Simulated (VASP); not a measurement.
# Co (P6_3/mmc) in VASP: a series of runs

Runs on Co. Level: LDA. Tasks: single point.

All numbers are computed with VASP 6.6.1; they aren't measurements. Logs are shortened: lines on timing, memory, paths and dates and some standing lists are left out, and cuts for length are marked.

## Step 1: The cell of the first run

It takes space group P6_3/mmc (No. 194, hexagonal). The conventional cell has a = 2.400 Å, b = 2.400 Å, c = 3.866 Å, α = 90.00°, β = 90.00°, γ = 120.00°. Co (site symmetry -6m2) has 12 Co at 2.38 to 2.40 Å within 3.1 Å.

## Step 2: Single point, LDA

INCAR reads:

```
SYSTEM = Co
PREC     = Accurate       ! precision mode
ENCUT    = 600            ! plane-wave cutoff, eV
EDIFF    = 1E-6           ! SCF threshold, eV
ISMEAR   = -1             ! smearing method
SIGMA    = 0.1            ! smearing width, eV
LREAL    = .False.        ! projectors in reciprocal space
LASPH    = .True.         ! aspherical terms in the spheres
NELM     = 120            ! most SCF steps
ALGO     = Normal         ! electronic algorithm
ISIF     = 2              ! what is computed and relaxed
LWAVE    = .False.        ! write WAVECAR
LCHARG   = .True.         ! write CHGCAR
GGA      = CA             ! functional
LELF     = .True.         ! ELF
LVHAR    = .True.       
NBANDS   = 16             ! bands
GGA_COMPAT= .False.
```

KPOINTS reads:

```
Automatic mesh
0
Gamma
  15 15 8
  0 0 0
```

POSCAR reads:

```
Co
1.0
    2.3995686430      0.0000000000      0.0000000000
   -1.1997843215      2.0780874030      0.0000000000
    0.0000000000      0.0000000000      3.8656883379
Co
2
Direct
    0.3333333333      0.6666666667      0.2500000000
    0.6666666667      0.3333333333      0.7500000000
```

Potentials or basis: VASP PAW LDA potentials, release 64 (Co).

Started as:

```bash
$ cat potpaw_LDA.64/Co/POTCAR > POTCAR
$ mpirun -np 1 vasp_std > vasp.out
```

OUTCAR:

```text
SYSTEM = Co
   PREC = Accurate
   ENCUT = 600
   EDIFF = 1E-6
   ISMEAR = -1
   LREAL = .False.
   LASPH = .True.
   NELM = 120
   ISIF = 2
   GGA = CA

 ion  position               nearest neighbor table
   1  0.333  0.667  0.250-   2 2.38   2 2.38   2 2.38   2 2.38   2 2.38   2 2.38
   2  0.667  0.333  0.750-   1 2.38   1 2.38   1 2.38   1 2.38   1 2.38   1 2.38

  LATTYP: Found a hexagonal cell.
 ALAT       =     2.3995686430
 C/A-ratio  =     1.6109930213

  Lattice vectors:

 A1 = (   2.3995686430,   0.0000000000,   0.0000000000)
 A2 = (  -1.1997843215,   2.0780874030,   0.0000000000)
 A3 = (   0.0000000000,   0.0000000000,   3.8656883379)

Analysis of symmetry for initial positions (statically):
=====================================================================
 Subroutine PRICEL returns:
 Original cell was already a primitive cell.

 Routine SETGRP: Setting up the symmetry group for a
 hexagonal supercell.

 Subroutine GETGRP returns: Found 24 space group operations
 (whereof 12 operations were pure point group operations)
 out of a pool of 24 trial point group operations.

The static configuration has the point symmetry D_3d.
 The point group associated with its full space group is D_6h.

Analysis of symmetry for dynamics (positions and initial velocities):
=====================================================================
 Subroutine PRICEL returns:
 Original cell was already a primitive cell.

 Routine SETGRP: Setting up the symmetry group for a
 hexagonal supercell.

 Subroutine GETGRP returns: Found 24 space group operations
 (whereof 12 operations were pure point group operations)
 out of a pool of 24 trial point group operations.

The dynamic configuration has the point symmetry D_3d.
 The point group associated with its full space group is D_6h.

 Subroutine INISYM returns: Found 24 space group operations
 (whereof 12 operations are pure point group operations),
 and found     1 'primitive' translations

----------------------------------------------------------------------------------------

                                     Primitive cell

  volume of cell :      19.2763

  direct lattice vectors                    reciprocal lattice vectors
     2.399568643  0.000000000  0.000000000     0.416741568  0.240605857  0.000000000
    -1.199784321  2.078087403  0.000000000     0.000000000  0.481211713  0.000000000
     0.000000000  0.000000000  3.865688338     0.000000000  0.000000000  0.258686141

  length of vectors
     2.399568643  2.399568643  3.865688338     0.481211714  0.481211713  0.258686141

  position of ions in fractional coordinates (direct lattice)
     0.333333333  0.666666667  0.250000000
     0.666666667  0.333333333  0.750000000

  ion indices of the primitive-cell ions
   primitive index   ion index
                 1           1
                 2           2

----------------------------------------------------------------------------------------

 KPOINTS: Automatic mesh

Automatic generation of k-mesh.
 Grid dimensions read from file:
 generate k-points for:   15   15    8

 Generating k-lattice:

  Cartesian coordinates                     Fractional coordinates (reciprocal lattice)
     0.027782771  0.016040390  0.000000000     0.066666667  0.000000000  0.000000000
     0.000000000  0.032080781  0.000000000     0.000000000  0.066666667  0.000000000
     0.000000000  0.000000000  0.032335768     0.000000000  0.000000000  0.125000000

  Length of vectors
     0.032080781  0.032080781  0.032335768

  Shift w.r.t. Gamma in fractional coordinates (k-lattice)
     0.000000000  0.000000000  0.000000000

 Subroutine IBZKPT returns following result:
 ===========================================

 Found    135 irreducible k-points:

 Following reciprocal coordinates:
            Coordinates               Weight
  0.000000  0.000000  0.000000      1.000000
  0.066667  0.000000  0.000000      6.000000
  0.133333  0.000000  0.000000      6.000000
  0.200000  0.000000  0.000000      6.000000
  0.266667  0.000000  0.000000      6.000000
  0.333333  0.000000  0.000000      6.000000
[... 16 lines left out ...]
  0.333333  0.200000  0.000000     12.000000
  0.400000  0.200000  0.000000      6.000000
 [... further k-points ...]
   k-points           NKPTS =    135   k-points in BZ     NKDIM =    135   number of bands    NBANDS=     16
   number of dos      NEDOS =    301   number of ions     NIONS =      2
   total plane-waves  NPLWV =  12800
   dimension x,y,z NGX =    20 NGY =   20 NGZ =   32
   dimension x,y,z NGXF=    40 NGYF=   40 NGZF=   64
   ions per type =               2
   NGX,Y,Z   is equivalent  to a cutoff of  13.86, 13.86, 13.76 a.u.
   NGXF,Y,Z  is equivalent  to a cutoff of  27.71, 27.71, 27.52 a.u.
 SYSTEM =  Co
   PREC   = accura    normal or accurate (medium, high low for compatibility)
   ISTART =      0    job   : 0-new  1-cont  2-samecut
   ICHARG =      2    charge: 1-file 2-atom 10-const
   ISPIN  =      1    spin polarized calculation?
   LNONCOLLINEAR =      F non collinear calculations
   LSORBIT =      F    spin-orbit coupling
   LASPH  =      T    aspherical Exc in radial PAW
   ENCUT  =  600.0 eV  44.10 Ry    6.64 a.u.   4.79  4.79  7.72*2*pi/ulx,y,z
   NELM   =    120;   NELMIN=  2; NELMDL= -5     # of ELM steps
   EDIFF  = 0.1E-05   stopping-criterion for ELM
   LREAL  =      F    real-space projection
   EDIFFG = 0.1E-04   stopping-criterion for IOM
   NSW    =      0    number of steps for IOM
   IBRION =     -1    ionic relax: 0-MD 1-quasi-New 2-CG
   NFREE  =      0    steps in history (QN), initial steepest desc. (CG)
   ISIF   =      2    stress and relaxation
   ISYM   =      2    0-nonsym 1-usesym 2-fastsym
   POTIM  = 0.5000    time-step for ionic-motion
   TEBEG  =    0.0;   TEEND  =   0.0 temperature during run
   PSTRESS=    0.0 pullay stress
   NELECT =      18.0000    total number of electrons
   NUPDOWN=      -1.0000    fix difference up-down
   EMIN   =  10.00;   EMAX   =-10.00  energy-range for DOS
   EFERMI =   0.00;   METHOD = LEGACY
   ISMEAR =    -1;   SIGMA  =   0.10  broadening in eV -4-tet -1-fermi 0-gaus
   EFERMI_NEDOS =   21; number of points for ismear=-14 and -15
   IALGO  =     38    algorithm
   IMIX   =      4    mixing-type and parameters
     AMIX     =   0.40;   BMIX     =  1.00
     AMIX_MAG =   1.60;   BMIX_MAG =  1.00
  volume/ion in A,a.u.               =       9.64        65.04
  Fermi-wavevector in a.u.,A,eV,Ry     =   1.600139  3.023824 34.836969  2.560445
  Thomas-Fermi vector in A             =   2.697322
   LORBIT       =      0    0 simple, 1 ext, 2 COOP (PROOUT), +10 PAW based schemes
   GGA     = CA    functional components
   LHFCALC =     F    Hartree Fock is set to
   AEXX    =    0.0000 exact exchange contribution
   IVDW    =     0    specifies the selected vdW correction
   LEPSILON=     F    determine dielectric tensor
   LRPA    =     F    only Hartree local field effects (RPA)
 non-spin polarized calculation
  energy-cutoff  :      600.00
  volume of cell :       19.28
 maximum number of plane-waves:       657
 NGX is ok and might be reduce to    20

 number of electron      18.0000002 magnetization

 Free energy of the ion-electron system (eV)
  ---------------------------------------------------
  ext. energy  EPLUGINS =         0.00000000
  ---------------------------------------------------
  free energy    TOTEN  =       -16.16120112 eV

  energy without entropy =      -16.00062180  energy(sigma->0) =      -16.08091146

 E-fermi :  11.7646     XC(G=0): -14.4628

 val. band max:       11.7603421402   @ k =   0.4000   0.2000   0.1250
 cond. band min:      11.7673545343   @ k =   0.2667   0.0000   0.3750
 fundamental gap:      0.0070123941
 Fermi energy:        11.7645915610

 k-point     1 :       0.0000    0.0000    0.0000
  band No.  band energies     occupation
      1       2.1785      2.00000
      2       6.4177      2.00000
      3       9.6305      2.00000
      4       9.6552      2.00000
      5       9.6552      2.00000
      6      10.0669      2.00000
[... 8 lines left out ...]
     15      38.1663      0.00000
     16      38.5261      0.00000

 k-point     2 :       0.0667    0.0000    0.0000
  band No.  band energies     occupation
      1       2.3494      2.00000
      2       6.5292      2.00000
      3       9.4133      2.00000
      4       9.7457      2.00000
      5       9.8406      2.00000
      6      10.0203      2.00000
[... 8 lines left out ...]
     15      36.1427      0.00000
     16      36.7322      0.00000

 k-point     3 :       0.1333    0.0000    0.0000
  band No.  band energies     occupation
      1       2.8502      2.00000
      2       6.8298      2.00000
      3       9.1295      2.00000
      4       9.6331      2.00000
      5       9.8543      2.00000
      6      10.0076      2.00000
[... 8 lines left out ...]
     15      34.5966      0.00000
     16      35.1140      0.00000

 k-point     4 :       0.2000    0.0000    0.0000
  band No.  band energies     occupation
      1       3.6395      2.00000
      2       7.1980      2.00000
      3       8.8484      2.00000
      4       8.8534      2.00000
      5       9.7012      2.00000
      6      10.0626      2.00000
[... 8 lines left out ...]
     15      32.6301      0.00000
     16      34.4219      0.00000
[... 324 lines left out ...]
 k-point    22 :       0.2667    0.2000    0.0000
  band No.  band energies     occupation
      1       6.8690      2.00000
      2       7.5567      2.00000
      3       7.7332      2.00000
      4       8.1578      2.00000
      5       9.2190      2.00000
      6       9.8358      2.00000
[... 8 lines left out ...]
     15      23.8057      0.00000
     16      29.7755      0.00000

 k-point    23 :       0.3333    0.2000    0.0000
  band No.  band energies     occupation
      1       7.3542      2.00000
      2       7.4160      2.00000
      3       7.5568      2.00000
      4       8.4278      2.00000
      5       9.2134      2.00000
      6       9.6259      2.00000
[... 8 lines left out ...]
     15      23.9714      0.00000
     16      27.7377      0.00000

 k-point    24 :       0.4000    0.2000    0.0000
  band No.  band energies     occupation
      1       7.3689      2.00000
      2       7.4763      2.00000
      3       7.4872      2.00000
      4       8.5858      2.00000
      5       9.2452      2.00000
      6       9.5179      2.00000
[... 8 lines left out ...]
     15      24.4326      0.00000
     16      26.4981      0.00000

 [... further k-points ...]
[... 5 lines left out ...]
  --------------------------------------------------------------------------------------
  -------------------------------------------------------------------------------------
  Total       -0.1187319     -0.1187319     -0.1413556     -0.0000000      0.0000000      0.0000000
  in kB       -9.8685661     -9.8685661    -11.7489675     -0.0000000      0.0000000      0.0000000
  external PRESSURE =     -10.4953665 kB  Pullay stress =       0.0000000 kB

 VOLUME and BASIS-vectors are now :
 -----------------------------------------------------------------------------
  energy-cutoff  :      600.00
  volume of cell :       19.28
      direct lattice vectors                 reciprocal lattice vectors
     2.399568643  0.000000000  0.000000000     0.416741568  0.240605857  0.000000000
    -1.199784321  2.078087403  0.000000000     0.000000000  0.481211713  0.000000000
     0.000000000  0.000000000  3.865688338     0.000000000  0.000000000  0.258686141

 POSITION                                       TOTAL-FORCE (eV/Angst)
 -----------------------------------------------------------------------------------
     -0.00000      1.38539      0.96642         0.000000      0.000000      0.000000
      1.19978      0.69270      2.89927        -0.000000     -0.000000      0.000000
 -----------------------------------------------------------------------------------
    total drift:                                0.000000     -0.000000     -0.000000

  FREE ENERGIE OF THE ION-ELECTRON SYSTEM (eV)
  ---------------------------------------------------
  free  energy   TOTEN  =       -16.1612011186 eV

  energy  without entropy=      -16.0006218028  energy(sigma->0) =      -16.08091146
```

Wall time 29 s (1 thread of Intel Xeon 8481C, shared host); peak memory 0.15 GiB.

Results:

* Free energy: -16.1612 eV
* Pressure: -1.0 GPa
* Band gap on the k mesh: zero (bands 9 and 10 overlap by 1.74 eV)

Caveat: the run has no spin polarisation. Spin polarisation is off, so any magnetic state and its effect on volume and gap are missing.

## Step 3: Single point, LDA

INCAR reads:

```
SYSTEM = Co
ALGO     = Normal         ! electronic algorithm
EDIFF    = 1E-6           ! SCF threshold, eV
ENCUT    = 600            ! plane-wave cutoff, eV
GGA_COMPAT= .FALSE.      
ISIF     = 2              ! what is computed and relaxed
ISMEAR   = 1              ! smearing method
LASPH    = .TRUE.         ! aspherical terms in the spheres
LCHARG   = .TRUE.         ! write CHGCAR
LELF     = .TRUE.         ! ELF
LREAL    = .FALSE.        ! projectors in reciprocal space
LVHAR    = .TRUE.       
LWAVE    = .FALSE.        ! write WAVECAR
NBANDS   = 16             ! bands
NELM     = 120            ! most SCF steps
PREC     = Accurate       ! precision mode
SIGMA    = 0.03           ! smearing width, eV
```

KPOINTS reads:

```
k-points
0
G
  15 15 8
  0 0 0
```

POSCAR is that of step 2.

Potentials or basis: VASP PAW LDA potentials, release 64 (Co).

Started as:

```bash
$ cat potpaw_LDA.64/Co/POTCAR > POTCAR
$ mpirun -np 1 vasp_std > vasp.out
```

Wall time 31 s (1 thread of Intel Xeon 8481C, shared host); peak memory 0.16 GiB.

The run converged. Its results:

- Free energy: -16.0791 eV
- Pressure: -2.1 GPa
- Band gap on the k mesh: zero (bands 9 and 10 overlap by 1.74 eV)

Stress tensor (GPa, compression positive):
```
-1.97  0.00  0.00
 0.00 -1.97  0.00
 0.00  0.00 -2.22
```

Levels at points of the mesh, in eV from the Fermi level:
```csv
k point,band 7,band 8,band 9,band 10,band 11,band 12
"(0.00, 0.00, 0.00)",-1.71,-1.30,-1.30,-0.07,0.10,0.10
"(0.00, 0.00, 0.50)",-2.21,-2.21,-0.28,-0.28,-0.28,-0.28
```

Caveat: the run has no spin polarisation. Spin polarisation is off, so any magnetic state and its effect on volume and gap are missing.
